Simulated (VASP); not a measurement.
# Mn (Pm-3n) in VASP: a series of runs, part 2 of 2

VASP 6.6.1. Earlier steps stand in the parts before.

**4. Relaxation of cell and atoms, LDA**

This run uses another cell than the first one, of 11.75 Å³/atom.

Contents of INCAR:

```
SYSTEM = Mn
  PREC = Accurate
  ENCUT = 600
  EDIFF = 1E-7
  ISMEAR = -1
  SIGMA = 0.1
  LREAL = .False.
  LASPH = .True.
  NELM = 100
  ALGO = Normal
  ISIF = 3
  LWAVE = .False.
  LCHARG = .False.
  IBRION = 2
  NSW = 80
  EDIFFG = -0.01
```

Contents of KPOINTS:

```
regular mesh
0
Gamma
  6 6 6
  0 0 0
```

Contents of POSCAR:

```
Mn
1.0
    4.5467736727      0.0000000000      0.0000000000
    0.0000000000      4.5467736727      0.0000000000
    0.0000000000      0.0000000000      4.5467736727
Mn
8
Direct
    0.0000000000      0.0000000000      0.0000000000
    0.5000000000      0.5000000000      0.5000000000
    0.2500000000      0.0000000000      0.5000000000
    0.7500000000      0.0000000000      0.5000000000
    0.5000000000      0.2500000000      0.0000000000
    0.5000000000      0.7500000000      0.0000000000
    0.0000000000      0.5000000000      0.2500000000
    0.0000000000      0.5000000000      0.7500000000
```

Potentials or basis: VASP PAW LDA potentials, release 64 (Mn_pv).

On the command line:

```console
> cat potpaw_LDA.64/Mn_pv/POTCAR > POTCAR
> mpirun -np 1 vasp_std > vasp.out
```

OUTCAR:

```text
SYSTEM = Mn
   PREC = Accurate
   ENCUT = 600
   EDIFF = 1E-7
   ISMEAR = -1
   LREAL = .False.
   LASPH = .True.
   NELM = 100
   ISIF = 3
   IBRION = 2
   NSW = 80
   EDIFFG = -0.01

 ion  position               nearest neighbor table
   1  0.000  0.000  0.000-   3 2.54   4 2.54   5 2.54   6 2.54   7 2.54   8 2.54   3 2.54   4 2.54
                             7 2.54   8 2.54   5 2.54   6 2.54
   2  0.500  0.500  0.500-   3 2.54   4 2.54   5 2.54   6 2.54   7 2.54   8 2.54   5 2.54   6 2.54
                             3 2.54   4 2.54   7 2.54   8 2.54
   3  0.250  0.000  0.500-   4 2.27   4 2.27   1 2.54   1 2.54   2 2.54   2 2.54   5 2.78   6 2.78
                             6 2.78   5 2.78   8 2.78   7 2.78   8 2.78   7 2.78
   4  0.750  0.000  0.500-   3 2.27   3 2.27   1 2.54   1 2.54   2 2.54   2 2.54   5 2.78   6 2.78
                             6 2.78   5 2.78   8 2.78   7 2.78   8 2.78   7 2.78
   5  0.500  0.250  0.000-   6 2.27   6 2.27   1 2.54   2 2.54   2 2.54   1 2.54   3 2.78   4 2.78
                             3 2.78   4 2.78   8 2.78   7 2.78   7 2.78   8 2.78
   6  0.500  0.750  0.000-   5 2.27   5 2.27   1 2.54   2 2.54   2 2.54   1 2.54   3 2.78   4 2.78
                             3 2.78   4 2.78   8 2.78   7 2.78   7 2.78   8 2.78
[... 213 lines left out ...]
      6     -38.7335      2.00000
[... 1456 lines left out ...]
--------------------------------------- Ionic step        5  -------------------------------------------

 number of electron     103.9999914 magnetization

 Free energy of the ion-electron system (eV)
  ---------------------------------------------------
  ext. energy  EPLUGINS =         0.00000000
  ---------------------------------------------------
  free energy    TOTEN  =       -81.39573677 eV

  energy without entropy =      -81.00846497  energy(sigma->0) =      -81.20210087

 E-fermi :  11.3506     XC(G=0): -14.7170

 val. band max:       11.3316024001   @ k =   0.1667   0.1667   0.0000
 cond. band min:      11.3523880136   @ k =   0.5000   0.1667   0.0000
 fundamental gap:      0.0207856136
 Fermi energy:        11.3505514125

 k-point     1 :       0.0000    0.0000    0.0000
  band No.  band energies     occupation
      1     -37.2670      2.00000
      2     -37.2670      2.00000
      3     -37.1500      2.00000
      4     -36.8699      2.00000
      5     -36.8699      2.00000
      6     -36.8699      2.00000
[... 1324 lines left out ...]
  FREE ENERGIE OF THE ION-ELECTRON SYSTEM (eV)
  ---------------------------------------------------
  free  energy   TOTEN  =       -81.3957367693 eV

  energy  without entropy=      -81.0084649703  energy(sigma->0) =      -81.20210087

 reached required accuracy - stopping structural energy minimisation
```

CONTCAR:

```text
Mn
   1.00000000000000
     4.3296416914436593    0.0000000000000000    0.0000000000000000
     0.0000000000000000    4.3296416914436593    0.0000000000000000
     0.0000000000000000   -0.0000000000000000    4.3296416914436593
  Mn
     8
Direct
     0.0000000000000000    0.0000000000000000    0.0000000000000000
     0.5000000000000000    0.5000000000000000    0.5000000000000000
     0.2500000000000000    0.0000000000000000    0.5000000000000000
     0.7500000000000000    0.0000000000000000    0.5000000000000000
     0.5000000000000000    0.2500000000000000    0.0000000000000000
     0.5000000000000000    0.7500000000000000    0.0000000000000000
     0.0000000000000000    0.5000000000000000    0.2500000000000000
     0.0000000000000000    0.5000000000000000    0.7500000000000000

  0.00000000E+00  0.00000000E+00  0.00000000E+00
  0.00000000E+00  0.00000000E+00  0.00000000E+00
  0.00000000E+00  0.00000000E+00  0.00000000E+00
  0.00000000E+00  0.00000000E+00  0.00000000E+00
  0.00000000E+00  0.00000000E+00  0.00000000E+00
  0.00000000E+00  0.00000000E+00  0.00000000E+00
  0.00000000E+00  0.00000000E+00  0.00000000E+00
  0.00000000E+00  0.00000000E+00  0.00000000E+00
```

It took 4 min on 1 thread of Intel Xeon 6975P-C (Granite Rapids), shared host; peak memory 0.23 GiB.

Results:

| Property | Result |
| --- | --- |
| Free energy | -81.3957 eV |
| Relaxed volume | 10.15 Å³/atom |
| Relaxed cell | a = 4.330 Å, b = 4.330 Å, c = 4.330 Å, α = 90.00°, β = 90.00°, γ = 90.00° |
| Space group after relaxing (to 0.1 Å) | Pm-3n (No. 223) |
| Pressure after relaxing | 0.0 GPa |
| Band gap on the k mesh | zero (bands 52 and 53 overlap by 0.33 eV) |

Final structure:
```
Mn
1.0
     4.32964    0.00000    0.00000
     0.00000    4.32964    0.00000
     0.00000    0.00000    4.32964
Mn
8
Cartesian
  0.0000 0.0000 0.0000
  2.1648 2.1648 2.1648
  1.0824 0.0000 2.1648
  3.2472 0.0000 2.1648
  2.1648 1.0824 0.0000
  2.1648 3.2472 0.0000
  0.0000 2.1648 1.0824
  0.0000 2.1648 3.2472
```

Caveat: the run has no spin polarisation.

**5. The runs side by side**

| task | cell | k mesh | cutoff (eV) | gap on the mesh (eV) | pressure (GPa) |
| --- | --- | --- | --- | --- | --- |
| single point | a = 4.327 Å, 8 atoms | 6 × 6 × 6 | 520 | none | 0.6 |
| single point | a = 4.327 Å, 8 atoms | 8 × 8 × 8 | 520 | none | 0.9 |
| relaxation of cell and atoms | relaxed from a = 4.547 Å, 8 atoms | 6 × 6 × 6 | 600 | none | 0.0 |

Alike in all rows: level LDA; potentials or basis VASP PAW LDA potentials, release 64 (Mn_pv); no spin polarisation; smearing fermi-dirac 0.1 eV.

Caveats: the run has no spin polarisation.

Total energies depend on the potentials used, so only differences within one code and one set of settings carry meaning.

The gap in the log of VASP goes by the Fermi energy; the results here count the filled bands.